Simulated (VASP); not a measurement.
## MoS2: single point with LDA

MoS2, a sheet with vacuum:

```
S Mo
1.0
     3.12007    0.00000    0.00000
    -1.56004    2.70206    0.00000
     0.00000    0.00000   30.04000
S Mo
2 1
Direct
  0.66667 0.33333 0.23326
  0.66667 0.33333 0.33665
  0.33333 0.66667 0.28495
```

```json
{"Program": "VASP 6.6.1", "Task": "single point", "Functional": "LDA", "Potentials or basis": "VASP PAW LDA potentials, release 64 (S, Mo_sv)", "Cutoff": "400 eV", "k mesh": "12 × 12 × 1", "Occupations": "gaussian, width 0.03 eV", "Spin": "no spin polarisation"}
```

The largest force is 0.014 eV/Å. The band gap on the k mesh is 1.87 eV.

Forces in eV/Å, atoms in the order of the input:
```
S    0.000  0.000 -0.014
S    0.000  0.000  0.014
Mo   0.000  0.000  0.000
```

Levels at points of the mesh, in eV from the valence-band top:
```tsv
k point	band 10	band 11	band 12	band 13	band 14	band 15	band 16	band 17
(0.00, 0.00, 0.00)	-1.89	-1.45	-1.45	-0.11	2.96	2.96	3.25	3.25
(0.50, 0.00, 0.00)	-3.23	-1.92	-0.83	-0.63	2.48	2.98	3.99	4.58
```

Run time: 69 s on 1 thread of Intel Xeon 8481C, on a shared host, peak memory 0.24 GiB.
